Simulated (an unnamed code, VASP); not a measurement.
## CsCl: VASP beside the unnamed code

```
Cs Cl
1.0
     4.12300    0.00000    0.00000
     0.00000    4.12300    0.00000
     0.00000    0.00000    4.12300
Cs Cl
1 1
Cartesian
  0.0000 0.0000 0.0000
  2.0615 2.0615 2.0615
```

Alike in both runs: task single point; functional PBE; dispersion D3(BJ); k mesh 6 × 6 × 6; occupations fermi-dirac, width 0.03 eV; no spin polarisation.

|  | VASP | unnamed code |
| --- | --- | --- |
| version | VASP 6.6.1 | unnamed code |
| potentials or method | VASP PAW PBE potentials, release 64 (Cs_sv, Cl), cutoff 500 eV | all-electron LAPW, scalar-relativistic |

```csv
,VASP,unnamed code,unnamed code less VASP
gap on the k mesh at the Fermi level (eV),5.26,5.27,+0.012
pressure (GPa),0.1,0.1,-0.02
```

The unnamed code ran all-electron here, and VASP with PAW potentials.

Spin-orbit coupling is off throughout.

Cost of the runs:

|  | VASP | unnamed code |
| --- | --- | --- |
| wall time | not given | 4.5 s |
| run on | 1 core | 1 thread |
| processor | Intel Xeon Platinum 8259CL (Skylake/Cascade Lake) | Arm Neoverse V1 |
| launch command | `mpirun -np 1 vasp_std > vasp.out` | `dft run input.yaml --threads 1 --pin off --max-ram 2048MiB --backend cpu --events-out ev --progress --plain --runs-dir out` |

Each time is that of a single run on a shared host, so it is rough. A run may also have computed things that aren't shown. The unnamed code was a development build.
